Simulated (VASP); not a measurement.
# FrCl (F-43m) in VASP: further runs, part 3 of 3

VASP 6.6.1.

## (5) Single point, PBE (72.70 Å³/atom)

This run uses another cell than the first one, of 72.70 Å³/atom.

INCAR reads:

```
SYSTEM = FrCl
ALGO = Normal
EDIFF = 1E-6
ENCUT = 500
GGA = PE
GGA_COMPAT = .FALSE.
ISIF = 2
ISMEAR = 0
LASPH = .TRUE.
LCHARG = .TRUE.
LELF = .TRUE.
LREAL = .FALSE.
LVHAR = .TRUE.
LWAVE = .FALSE.
NBANDS = 15
NELM = 120
PREC = Accurate
SIGMA = 0.05
```

KPOINTS reads:

```
k-points
0
G
  4 4 4
  0 0 0
```

POSCAR reads:

```
FrCl
1.0
    0.0000000000      4.1735601245      4.1735601245
    4.1735601245      0.0000000000      4.1735601245
    4.1735601245      4.1735601245      0.0000000000
Fr Cl
1 1
Direct
    0.0000000000      0.0000000000      0.0000000000
    0.2500000000      0.2500000000      0.2500000000
```

Potentials or basis: VASP PAW PBE potentials, release 64 (Fr_sv, Cl).

On the command line:

```
> cat potpaw_PBE.64/Fr_sv/POTCAR potpaw_PBE.64/Cl/POTCAR > POTCAR
> mpirun -np 1 vasp_std > vasp.out
```

OUTCAR:

```text
SYSTEM = FrCl
   EDIFF = 1E-6
   ENCUT = 500
   GGA = PE
   ISIF = 2
   ISMEAR = 0
   LASPH = .TRUE.
   LREAL = .FALSE.
   NELM = 120
   PREC = Accurate

 ion  position               nearest neighbor table
   1  0.000  0.000  0.000-
   2  0.250  0.250  0.250-

  LATTYP: Found a face centered cubic cell.
 ALAT       =     8.3471202490

  Lattice vectors:

 A1 = (   0.0000000000,   4.1735601245,   4.1735601245)
 A2 = (   4.1735601245,   0.0000000000,   4.1735601245)
 A3 = (   4.1735601245,   4.1735601245,   0.0000000000)

Analysis of symmetry for initial positions (statically):
=====================================================================
 Subroutine PRICEL returns:
 Original cell was already a primitive cell.

 Routine SETGRP: Setting up the symmetry group for a
 face centered cubic supercell.

 Subroutine GETGRP returns: Found 24 space group operations
 (whereof 24 operations were pure point group operations)
 out of a pool of 48 trial point group operations.

The static configuration has the point symmetry T_d .

Analysis of symmetry for dynamics (positions and initial velocities):
=====================================================================
 Subroutine PRICEL returns:
 Original cell was already a primitive cell.

 Routine SETGRP: Setting up the symmetry group for a
 face centered cubic supercell.

 Subroutine GETGRP returns: Found 24 space group operations
 (whereof 24 operations were pure point group operations)
 out of a pool of 48 trial point group operations.

The dynamic configuration has the point symmetry T_d .

 Subroutine INISYM returns: Found 24 space group operations
 (whereof 24 operations are pure point group operations),
 and found     1 'primitive' translations

----------------------------------------------------------------------------------------

                                     Primitive cell

  volume of cell :     145.3952

  direct lattice vectors                    reciprocal lattice vectors
     0.000000000  4.173560124  4.173560124    -0.119801796  0.119801796  0.119801796
     4.173560124  0.000000000  4.173560124     0.119801796 -0.119801796  0.119801796
     4.173560124  4.173560124  0.000000000     0.119801796  0.119801796 -0.119801796

  length of vectors
     5.902305331  5.902305331  5.902305331     0.207502798  0.207502798  0.207502798

  position of ions in fractional coordinates (direct lattice)
     0.000000000  0.000000000  0.000000000
     0.250000000  0.250000000  0.250000000

  ion indices of the primitive-cell ions
   primitive index   ion index
                 1           1
                 2           2

----------------------------------------------------------------------------------------

 KPOINTS: k-points

Automatic generation of k-mesh.
 Grid dimensions read from file:
 generate k-points for:    4    4    4

 Generating k-lattice:

  Cartesian coordinates                     Fractional coordinates (reciprocal lattice)
    -0.029950449  0.029950449  0.029950449     0.250000000  0.000000000  0.000000000
     0.029950449 -0.029950449  0.029950449     0.000000000  0.250000000  0.000000000
     0.029950449  0.029950449 -0.029950449     0.000000000  0.000000000  0.250000000

  Length of vectors
     0.051875700  0.051875700  0.051875700

  Shift w.r.t. Gamma in fractional coordinates (k-lattice)
     0.000000000  0.000000000  0.000000000

 Subroutine IBZKPT returns following result:
 ===========================================

 Found      8 irreducible k-points:

 Following reciprocal coordinates:
            Coordinates               Weight
  0.000000  0.000000  0.000000      1.000000
  0.250000  0.000000  0.000000      8.000000
  0.500000  0.000000  0.000000      4.000000
  0.250000  0.250000  0.000000      6.000000
  0.500000  0.250000  0.000000     24.000000
 -0.250000  0.250000  0.000000     12.000000
  0.500000  0.500000  0.000000      3.000000
 -0.250000  0.500000  0.250000      6.000000
   k-points           NKPTS =      8   k-points in BZ     NKDIM =      8   number of bands    NBANDS=     15
   number of dos      NEDOS =    301   number of ions     NIONS =      2
   total plane-waves  NPLWV = 110592
   dimension x,y,z NGX =    48 NGY =   48 NGZ =   48
   dimension x,y,z NGXF=    96 NGYF=   96 NGZF=   96
   ions per type =               1   1
   NGX,Y,Z   is equivalent  to a cutoff of  13.52, 13.52, 13.52 a.u.
   NGXF,Y,Z  is equivalent  to a cutoff of  27.04, 27.04, 27.04 a.u.
 SYSTEM =  FrCl
   PREC   = accura    normal or accurate (medium, high low for compatibility)
   ISTART =      0    job   : 0-new  1-cont  2-samecut
   ICHARG =      2    charge: 1-file 2-atom 10-const
   ISPIN  =      1    spin polarized calculation?
   LNONCOLLINEAR =      F non collinear calculations
   LSORBIT =      F    spin-orbit coupling
   LASPH  =      T    aspherical Exc in radial PAW
   ENCUT  =  500.0 eV  36.75 Ry    6.06 a.u.  10.76 10.76 10.76*2*pi/ulx,y,z
   NELM   =    120;   NELMIN=  2; NELMDL= -5     # of ELM steps
   EDIFF  = 0.1E-05   stopping-criterion for ELM
   LREAL  =      F    real-space projection
   EDIFFG = 0.1E-04   stopping-criterion for IOM
   NSW    =      0    number of steps for IOM
   IBRION =     -1    ionic relax: 0-MD 1-quasi-New 2-CG
   NFREE  =      0    steps in history (QN), initial steepest desc. (CG)
   ISIF   =      2    stress and relaxation
   ISYM   =      2    0-nonsym 1-usesym 2-fastsym
   POTIM  = 0.5000    time-step for ionic-motion
   TEBEG  =    0.0;   TEEND  =   0.0 temperature during run
   PSTRESS=    0.0 pullay stress
   NELECT =      16.0000    total number of electrons
   NUPDOWN=      -1.0000    fix difference up-down
   EMIN   =  10.00;   EMAX   =-10.00  energy-range for DOS
[... 5 lines left out ...]
     AMIX     =   0.40;   BMIX     =  1.00
     AMIX_MAG =   1.60;   BMIX_MAG =  1.00
  volume/ion in A,a.u.               =      72.70       490.59
  Fermi-wavevector in a.u.,A,eV,Ry     =   0.784509  1.482508  8.373774  0.615455
  Thomas-Fermi vector in A             =   1.888656
   LORBIT       =      0    0 simple, 1 ext, 2 COOP (PROOUT), +10 PAW based schemes
   GGA     = PE    functional components
   LHFCALC =     F    Hartree Fock is set to
   AEXX    =    0.0000 exact exchange contribution
   IVDW    =     0    specifies the selected vdW correction
   LEPSILON=     F    determine dielectric tensor
   LRPA    =     F    only Hartree local field effects (RPA)
 non-spin polarized calculation
 Gauss-broadening in eV      SIGMA  =   0.05
  energy-cutoff  :      500.00
  volume of cell :      145.40
 maximum number of plane-waves:      3709
 NGX is ok and might be reduce to    48
   NGX = 21   NGY = 21   NGZ = 21

 number of electron      16.0000001 magnetization

 Free energy of the ion-electron system (eV)
  ---------------------------------------------------
  ext. energy  EPLUGINS =         0.00000000
  ---------------------------------------------------
  free energy    TOTEN  =        -6.15474754 eV

  energy without entropy =       -6.15474754  energy(sigma->0) =       -6.15474754

 E-fermi :  -2.5247     XC(G=0):  -5.4034

 val. band max:       -2.8465478674   @ k =  -0.2500   0.5000   0.2500
 cond. band min:       0.9322615592   @ k =   0.0000   0.0000   0.0000
 fundamental gap:      3.7788094266
 Fermi energy:        -2.5247366775

 k-point     1 :       0.0000    0.0000    0.0000
  band No.  band energies     occupation
      1     -24.3937      2.00000
      2     -14.5940      2.00000
      3      -8.1533      2.00000
      4      -8.1533      2.00000
      5      -8.1533      2.00000
      6      -3.0080      2.00000
      7      -3.0080      2.00000
      8      -3.0080      2.00000
      9       0.9323      0.00000
     10       4.7119      0.00000
     11       4.7119      0.00000
     12       5.1075      0.00000
     13       5.1075      0.00000
     14       5.1075      0.00000
     15       7.0923      0.00000
[... 109 lines left out ...]
 k-point     8 :      -0.2500    0.5000    0.2500
  band No.  band energies     occupation
      1     -24.3906      2.00000
      2     -14.6156      2.00000
      3      -8.2474      2.00000
      4      -8.2207      2.00000
      5      -8.1154      2.00000
      6      -3.0930      2.00000
      7      -2.9072      2.00000
      8      -2.8465      2.00000
      9       2.9628      0.00000
     10       3.2308      0.00000
     11       4.3475      0.00000
     12       5.0827      0.00000
     13       5.2494      0.00000
     14       5.5478      0.00000
     15       6.2563      0.00000

------------------------ aborting loop because EDIFF is reached ----------------------------------------

  FORCE on cell =-STRESS in cart. coord.  units (eV):
  Direction    XX          YY          ZZ          XY          YZ          ZX
  --------------------------------------------------------------------------------------
  -------------------------------------------------------------------------------------
  Total       -0.7054026     -0.7054026     -0.7054026     -0.0000000      0.0000000      0.0000000
  in kB       -7.7731601     -7.7731601     -7.7731601     -0.0000000      0.0000000      0.0000000
  external PRESSURE =      -7.7731601 kB  Pullay stress =       0.0000000 kB

 VOLUME and BASIS-vectors are now :
 -----------------------------------------------------------------------------
  energy-cutoff  :      500.00
  volume of cell :      145.40
      direct lattice vectors                 reciprocal lattice vectors
     0.000000000  4.173560124  4.173560124    -0.119801796  0.119801796  0.119801796
     4.173560124  0.000000000  4.173560124     0.119801796 -0.119801796  0.119801796
     4.173560124  4.173560124  0.000000000     0.119801796  0.119801796 -0.119801796

 POSITION                                       TOTAL-FORCE (eV/Angst)
 -----------------------------------------------------------------------------------
      0.00000      0.00000      0.00000         0.000000      0.000000      0.000000
      2.08678      2.08678      2.08678        -0.000000     -0.000000     -0.000000
 -----------------------------------------------------------------------------------
    total drift:                               -0.000000     -0.000000     -0.000000

  FREE ENERGIE OF THE ION-ELECTRON SYSTEM (eV)
  ---------------------------------------------------
  free  energy   TOTEN  =        -6.1547475363 eV

  energy  without entropy=       -6.1547475363  energy(sigma->0) =       -6.15474754
```

OSZICAR:

```text
N       E                     dE             d eps       ncg     rms          rms(c)
DAV:   1     0.102646886873E+03    0.10265E+03   -0.53867E+03   240   0.803E+02
DAV:   2     0.497474332636E+01   -0.97672E+02   -0.89373E+02   411   0.149E+02
DAV:   3    -0.674384870889E+01   -0.11719E+02   -0.11668E+02   317   0.586E+01
DAV:   4    -0.695078242977E+01   -0.20693E+00   -0.20689E+00   359   0.877E+00
DAV:   5    -0.695676045006E+01   -0.59780E-02   -0.59778E-02   395   0.123E+00    0.287E+00
DAV:   6    -0.624561785206E+01    0.71114E+00   -0.97130E-01   296   0.450E+00    0.194E+00
DAV:   7    -0.613494358315E+01    0.11067E+00   -0.34750E-01   275   0.240E+00    0.144E+00
DAV:   8    -0.614301786044E+01   -0.80743E-02   -0.30092E-02   300   0.949E-01    0.351E-01
DAV:   9    -0.615026217782E+01   -0.72443E-02   -0.12160E-02   254   0.544E-01    0.264E-01
DAV:  10    -0.615440790048E+01   -0.41457E-02   -0.20484E-03   280   0.306E-01    0.108E-01
DAV:  11    -0.615472888489E+01   -0.32098E-03   -0.45224E-04   240   0.142E-01    0.382E-02
DAV:  12    -0.615474903341E+01   -0.20149E-04   -0.74527E-05   254   0.772E-02    0.166E-02
DAV:  13    -0.615474754830E+01    0.14851E-05   -0.17552E-05   310   0.279E-02    0.968E-03
DAV:  14    -0.615474753629E+01    0.12009E-07   -0.38542E-06   283   0.909E-03
   1 F= -.61547475E+01 E0= -.61547475E+01  d E =-.521787E-20
```

Wall time 78 s (1 thread of Intel Xeon 8259CL, shared host); peak memory 0.32 GiB.

Results:

```yaml
Free_energy: -6.1547 eV
Pressure: -0.8 GPa
Band_gap_on_the_k_mesh: 3.78 eV (least direct gap 3.94 eV)
```

Caveat: spin-orbit coupling is left out, which moves the levels of the heavy elements.

## (6) Single point, PBE

This run uses another cell than the first one, of 77.01 Å³/atom.

INCAR reads:

```
SYSTEM = FrCl
PREC     = Accurate       ! precision mode
ENCUT    = 500            ! plane-wave cutoff, eV
EDIFF    = 1E-6           ! SCF threshold, eV
ISMEAR   = 0              ! smearing method
SIGMA    = 0.05           ! smearing width, eV
LREAL    = .False.        ! projectors in reciprocal space
LASPH    = .True.         ! aspherical terms in the spheres
NELM     = 120            ! most SCF steps
ALGO     = Normal         ! electronic algorithm
ISIF     = 2              ! what is computed and relaxed
LWAVE    = .False.        ! write WAVECAR
LCHARG   = .False.        ! write CHGCAR
GGA      = PE             ! functional
NBANDS   = 15             ! bands
GGA_COMPAT= .False.
```

KPOINTS reads:

```
Automatic mesh
0
Gamma
  4 4 4
  0 0 0
```

POSCAR reads:

```
FrCl
1.0
    0.0000000000      4.2544269442      4.2544269442
    4.2544269442      0.0000000000      4.2544269442
    4.2544269442      4.2544269442      0.0000000000
Fr Cl
1 1
Direct
    0.0000000000      0.0000000000      0.0000000000
    0.2500000000      0.2500000000      0.2500000000
```

Potentials or basis: VASP PAW PBE potentials, release 64 (Fr_sv, Cl).

On the command line:

```
> cat potpaw_PBE.64/Fr_sv/POTCAR potpaw_PBE.64/Cl/POTCAR > POTCAR
> mpirun -np 1 vasp_std > vasp.out
```

Wall time 69 s (1 thread of Intel Xeon 8259CL, shared host); peak memory 0.33 GiB.

It converged, with:

| Quantity | Value |
| --- | --- |
| Free energy | -6.1087 eV |
| Pressure | -1.0 GPa |
| Band gap on the k mesh | 3.70 eV (least direct gap 3.83 eV) |

Levels at points of the mesh, in eV from the valence-band top:
```csv
k point,band 6,band 7,band 8,band 9,band 10,band 11
"(0.00, 0.00, 0.00)",-0.13,-0.13,-0.13,3.70,7.43,7.43
"(0.50, 0.00, 0.00)",-0.15,-0.07,-0.07,5.33,6.13,7.04
"(0.50, 0.50, 0.00)",-0.27,0.00,0.00,5.71,5.84,7.34
```

Caveat: spin-orbit coupling is left out, which moves the levels of the heavy elements.

## (7) Overview

```tsv
cell	gap on the mesh (eV)	pressure (GPa)
a = 5.647 Å, angles 60.0°, 2 atoms	3.94	0.0
a = 5.704 Å, angles 60.0°, 2 atoms	3.90	-0.2
a = 5.802 Å, angles 60.0°, 2 atoms	3.84	-0.5
a = 5.902 Å, angles 60.0°, 2 atoms	3.78	-0.8
a = 6.017 Å, angles 60.0°, 2 atoms	3.70	-1.0
```

Alike in all rows: task single point; level PBE; potentials or basis VASP PAW PBE potentials, release 64 (Fr_sv, Cl); no spin polarisation; k mesh 4 × 4 × 4; cutoff (eV) 500; smearing gaussian 0.05 eV.

Caveats: spin-orbit coupling is left out, which moves the levels of the heavy elements.

Total energies depend on the potentials used, so only differences within one code and one set of settings carry meaning.
